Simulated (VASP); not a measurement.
Input of a VASP 6.6.1 run:

The input INCAR:

```
SYSTEM = PdPt2Se6
ALGO = Normal ; EDIFF = 1E-6
ENCUT = 500 ; GGA = PE
GGA_COMPAT = .FALSE. ; ISIF = 2
ISMEAR = -5 ; LASPH = .TRUE.
LCHARG = .TRUE. ; LELF = .TRUE.
LREAL = .FALSE. ; LVHAR = .TRUE.
LWAVE = .FALSE. ; NBANDS = 43
NELM = 120 ; PREC = Accurate
SIGMA = 0.05
```

File KPOINTS:

```
k-points
0
G
  12 12 2
  0 0 0
```

POSCAR

```
PdPt2Se6
1.0
    3.7490124479      0.0000000289      0.0000000000
   -1.8745062490      3.2467400046      0.0000000000
    0.0000000000      0.0000000000     18.9769608168
Pd Pt Se
1 2 6
Direct
    0.0000000000      0.0000000000      0.0000000000
    0.0000000000      0.0000000000      0.3285775197
    0.0000000000      0.0000000000      0.6714224803
    0.3333333333      0.6666666667      0.0686917353
    0.3333333333      0.6666666667      0.3975558299
    0.3333333333      0.6666666667      0.7403316291
    0.6666666667      0.3333333333      0.2596683709
    0.6666666667      0.3333333333      0.6024441701
    0.6666666667      0.3333333333      0.9313082647
```

Potentials or basis: VASP PAW PBE potentials, release 64 (Pd, Pt, Se).

Launch:

```sh
$ cat potpaw_PBE.64/Pd/POTCAR potpaw_PBE.64/Pt/POTCAR potpaw_PBE.64/Se/POTCAR > POTCAR
$ mpirun -np 1 vasp_std > vasp.out
```

Question: What does it give for the pressure?

Answer: 0.0 GPa.

Question: What does it give for the band gap on the k mesh?

Answer: 0.43 eV (least direct gap 0.76 eV).

Forces in eV/Å, atoms in the order of the input:
```
Pd   0.000  0.000  0.000
Pt   0.000  0.000  0.000
Pt   0.000  0.000  0.000
Se   0.000  0.000  0.001
Se   0.000  0.000 -0.002
Se   0.000  0.000 -0.002
Se   0.000  0.000  0.002
Se   0.000  0.000  0.002
Se   0.000  0.000 -0.001
```

Caveat: spin-orbit coupling is left out, which moves the levels of the heavy elements; this functional lacks dispersion, which binds layers or chains, so the pressure and a relaxed spacing across them are unreliable. A k mesh can miss the band edges.

The PBE single point behind this (9 atoms in its input) took 4.1 min on one MPI rank of virtual AMD Turin. The host was shared with other jobs.
